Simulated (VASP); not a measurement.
# SiGeH2 in VASP: notebook, part 2 of 2

VASP 6.6.1. Earlier steps stand in the parts before.

### Step 3. Single point, PBE+D3(BJ) (layers slid over each other, then relaxed in part)

INCAR reads:

```
SYSTEM = SiGeH2
PREC     = Accurate       ! precision mode
ENCUT    = 410            ! plane-wave cutoff, eV
EDIFF    = 1E-6           ! SCF threshold, eV
ISMEAR   = 0              ! smearing method
SIGMA    = 0.05           ! smearing width, eV
LREAL    = .False.        ! projectors in reciprocal space
LASPH    = .True.         ! aspherical terms in the spheres
NELM     = 120            ! most SCF steps
ALGO     = Normal         ! electronic algorithm
ISIF     = 2              ! what is computed and relaxed
LWAVE    = .False.        ! write WAVECAR
LCHARG   = .False.        ! write CHGCAR
LDIPOL   = .True.       
IDIPOL   = 3            
DIPOL    = 0.5 0.5 0.359
GGA      = PE             ! functional
IVDW     = 12             ! dispersion correction
NBANDS   = 30             ! bands
GGA_COMPAT= .False.      
NELMDL   = -8
```

KPOINTS reads:

```
Automatic mesh
0
Gamma
  9 9 1
  0 0 0
```

POSCAR reads:

```
SiGeH2
1.0
    3.9484796499      0.0000000000      0.0000000000
   -1.9742398249      3.4194836831      0.0000000000
    0.0000000000      0.0000000000     25.0598163143
Si Ge H
2 2 4
Direct
    0.3333333333      0.6666666667      0.2703642039
    0.8333333333      1.0000000000      0.4777973406
    0.6666666667      0.3333333333      0.2413600253
    0.5000000000      1.3333333333      0.4487285278
    0.3333333333      0.6666666667      0.3301246376
    0.6666666667      0.3333333333      0.1795703505
    0.8333333333      1.0000000000      0.5376674392
    0.5000000000      1.3333333333      0.3870518450
```

Potentials or basis: VASP PAW PBE potentials, release 64 (Si, Ge_d, H).

Run with:

```sh
> cat potpaw_PBE.64/Si/POTCAR potpaw_PBE.64/Ge_d/POTCAR potpaw_PBE.64/H/POTCAR > POTCAR
> mpirun -np 1 vasp_std > vasp.out
```

OUTCAR:

```text
SYSTEM = SiGeH2
   PREC = Accurate
   ENCUT = 410
   EDIFF = 1E-6
   ISMEAR = 0
   LREAL = .False.
   LASPH = .True.
   NELM = 120
   ISIF = 2
   GGA = PE
   IVDW = 12
   NELMDL = -8
 IVDW          = 12

 ion  position               nearest neighbor table
   1  0.333  0.667  0.270-   5 1.50   3 2.39   3 2.39   3 2.39
   2  0.833  0.000  0.478-   7 1.50   4 2.39   4 2.39   4 2.39
   3  0.667  0.333  0.241-   6 1.55   1 2.39   1 2.39   1 2.39
   4  0.500  0.333  0.449-   8 1.55   2 2.39   2 2.39   2 2.39
   5  0.333  0.667  0.330-   1 1.50
   6  0.667  0.333  0.180-   3 1.55
   7  0.833  0.000  0.538-   2 1.50
   8  0.500  0.333  0.387-   4 1.55

  LATTYP: Found a hexagonal cell.
 ALAT       =     3.9484796499
 C/A-ratio  =     6.3467001318

  Lattice vectors:

 A1 = (   3.9484796499,   0.0000000000,   0.0000000000)
 A2 = (  -1.9742398249,   3.4194836831,   0.0000000000)
 A3 = (   0.0000000000,   0.0000000000,  25.0598163143)

Analysis of symmetry for initial positions (statically):
=====================================================================
[... 201 lines left out ...]
      4     -26.0005      2.00000
      5     -25.9989      2.00000
      6     -25.9987      2.00000
[... 781 lines left out ...]
     29       4.4241      0.00000
     30       4.6152      0.00000

 [... further k-points ...]

------------------------ aborting loop because EDIFF is reached ----------------------------------------

 vacuum level on the upper side and lower side of the slab       (xc-potential included)        -0.140        -0.115

 Edisp (eV)   -0.84647

 E8    (eV) :    -0.3370

  FORCE on cell =-STRESS in cart. coord.  units (eV):
  Direction    XX          YY          ZZ          XY          YZ          ZX
  --------------------------------------------------------------------------------------
  -------------------------------------------------------------------------------------
  Total      -0.36035    -0.34644    -0.38695    -0.06820    -0.08888     0.13468
  in kB      -1.70637    -1.64046    -1.83230    -0.32297    -0.42085     0.63774
  external pressure =       -1.73 kB  Pullay stress =        0.00 kB

 VOLUME and BASIS-vectors are now :
 -----------------------------------------------------------------------------
  energy-cutoff  :      410.00
  volume of cell :      338.35
      direct lattice vectors                 reciprocal lattice vectors
     3.948479650  0.000000000  0.000000000     0.253262037  0.146220905  0.000000000
    -1.974239825  3.419483683  0.000000000     0.000000000  0.292441811  0.000000000
     0.000000000  0.000000000 25.059816314     0.000000000  0.000000000  0.039904522

 POSITION                                       TOTAL-FORCE (eV/Angst)
 -----------------------------------------------------------------------------------
     -0.00000      2.27966      6.77528        -0.019895      0.013610      0.004123
      3.29040      0.00000     11.97351        -0.003510      0.001644      0.003661
      1.97424      1.13983      6.04844         0.002427     -0.002346     -0.021832
      1.31616      1.13983     11.24505         0.020441     -0.012970     -0.016446
     -0.00000      2.27966      8.27286        -0.021545      0.014362     -0.006095
      1.97424      1.13983      4.50000        -0.002455      0.001851      0.020997
      3.29040      0.00000     13.47385         0.004306     -0.002255     -0.005808
      1.31616      1.13983      9.69945         0.020233     -0.013896      0.021401
 -----------------------------------------------------------------------------------
    total drift:                               -0.000952      0.001407      0.001365

  FREE ENERGIE OF THE ION-ELECTRON SYSTEM (eV)
  ---------------------------------------------------
  free  energy   TOTEN  =       -33.6629555566 eV

  energy  without entropy=      -33.6629555566  energy(sigma->0) =      -33.66295556

 vacuum level on the upper side and lower side of the slab         2.544         2.569
```

OSZICAR:

```text
N       E                     dE             d eps       ncg     rms          rms(c)
DAV:   1     0.249161976836E+03    0.24916E+03   -0.16819E+04  2874   0.131E+03
DAV:   2     0.122281320864E+01   -0.24794E+03   -0.23903E+03  2810   0.322E+02
DAV:   3    -0.328478026434E+02   -0.34071E+02   -0.33948E+02  3572   0.122E+02
[... 19 lines left out ...]
DAV:  23    -0.328164679809E+02   -0.79841E-05   -0.30291E-07  2514   0.286E-03    0.498E-04
DAV:  24    -0.328164773627E+02   -0.93818E-05   -0.28728E-07  2490   0.188E-03    0.524E-04
DAV:  25    -0.328164808124E+02   -0.34497E-05   -0.74913E-08  2498   0.128E-03    0.164E-04
DAV:  26    -0.328164827558E+02   -0.19434E-05   -0.34847E-08  2402   0.659E-04    0.119E-04
DAV:  27    -0.328164833325E+02   -0.57661E-06   -0.10974E-08  2434   0.426E-04
   1 F= -.33662956E+02 E0= -.33662956E+02  d E =-.483485E-14
```

stdout:

```text
POSCAR found type information on POSCAR SiGeH
 POSCAR found :  3 types and       8 ions
 scaLAPACK will be used
 LDA part: xc-table for (Slater+PW92), standard interpolation
 POSCAR, INCAR and KPOINTS ok, starting setup
 FFT: planning ... GRIDC
 FFT: planning ... GRID_SOFT
 FFT: planning ... GRID
 WAVECAR not read
 entering main loop
```

Wall time 8.5 min (1 thread of Oxide Virtual Turin-like, shared host); peak memory 0.46 GiB.

What came out:

```yaml
Free_energy: -33.6630 eV
Largest_force: 0.033 eV/Å
Band_gap_on_the_k_mesh: 1.86 eV
Dispersion_energy_per_atom: -0.106 eV
```

Forces on the atoms (eV/Å):
```
Si  -0.020  0.014  0.004
Si  -0.004  0.002  0.004
Ge   0.002 -0.002 -0.022
Ge   0.020 -0.013 -0.016
H   -0.022  0.014 -0.006
H   -0.002  0.002  0.021
H    0.004 -0.002 -0.006
H    0.020 -0.014  0.021
```

Caveat: the cell differs from its parent crystal (layers slid over each other, then relaxed in part).
